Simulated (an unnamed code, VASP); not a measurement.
# One calculation of InSb3, two programs

```xyz
4
Lattice="0.0000 3.7279 3.7838 3.7279 0.0000 3.7838 3.7279 3.7279 0.0000" Properties=species:S:1:pos:R:3 pbc="T T T"
In    0.0000    0.0000    0.0000
Sb    1.8640    1.8640    1.8919
Sb    5.5919    5.5919    5.6758
Sb    3.7279    3.7279    3.7838
```

Change from the starting cell: strain +0.0150 x Voigt [0, 0, 1, 0, 0, 0], atoms carried along.

Alike in both runs: task single point; functional PBE; dispersion D3(BJ); k mesh 12 × 12 × 12; occupations gaussian, width 0.15 eV; no spin polarisation.

```csv
,VASP,unnamed code
version,VASP 6.6.1,unnamed code
potentials or method,"VASP PAW PBE potentials, release 64 (In_d, Sb)","scalar-relativistic, plane waves, PAW"
plane-wave cutoff (eV),520,420
valence electrons in the cell,28,58
```

|  | VASP | unnamed code | unnamed code less VASP |
| --- | --- | --- | --- |
| gap on the k mesh at the Fermi level (eV) | none | none | - |
| pressure (GPa) | -0.8 | -0.7 | +0.09 |
| traceless stress, the component that is largest in VASP (GPa) | -0.15 | -0.15 | 0.000 |

A gap of «none» marks a metal or a gap that the smearing closes. VASP's potentials hold 28 valence electrons a cell and the unnamed code's 58, so a difference there can come from the potentials and not from the codes.

Spin-orbit coupling is off throughout.

Run times:

- unnamed code: 24 s of wall time on 1 thread of an Arm Neoverse V2, started by `dft run input.yaml --threads 1 --pin off --max-ram 2560MiB --backend cpu --events-out ev --progress --plain --runs-dir out`.

Each time is that of a single run on a host shared with other jobs, which can slow it. A run may also have computed things that aren't shown. The unnamed code was a development build. These times show the scale of the cost.
